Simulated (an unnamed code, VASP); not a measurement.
Sc in VASP and in the unnamed code

```
Sc
1.0
     3.31109    0.00000    0.00000
    -1.65554    2.86749    0.00000
     0.00000    0.00000   10.55462
Sc
4
Direct
  0.00000 0.00000 0.00000
  0.00000 0.00000 0.50000
  0.33333 0.66667 0.25000
  0.66667 0.33333 0.75000
```

Alike in both runs: functional BLYP; k mesh 11 × 11 × 3; occupations fermi-dirac, width 0.1 eV; no spin polarisation.

The unnamed code relaxed the structure, and its values are those at the end. VASP's run is a single point on that final structure, the one shown.

```csv
,VASP,unnamed code
version,VASP 6.6.1,unnamed code
potentials or method,"VASP PAW PBE potentials, release 64 (Sc_sv)","plane waves (420 eV) with PAW, scalar-relativistic"
plane-wave cutoff (eV),520,420
valence electrons in the cell,44,44
```

|  | VASP | unnamed code | unnamed code less VASP |
| --- | --- | --- | --- |
| pressure (GPa) | 0.0 | 0.0 | -0.01 |

VASP's potentials were made for PBE, not for BLYP.

How long it took:

|  | VASP | unnamed code |
| --- | --- | --- |
| wall time | not given | 14 s |
| run on | 1 core | 2 threads |
| processor | Intel Xeon Platinum 8488C (Sapphire Rapids) | Arm Neoverse V1 |
| launch command | `mpirun -np 1 vasp_std > vasp.out` | not recorded |

Each run was timed once on a shared host, so it is rough. The unnamed code's time covers its whole relaxation, of 5 steps. The unnamed code was a development build.
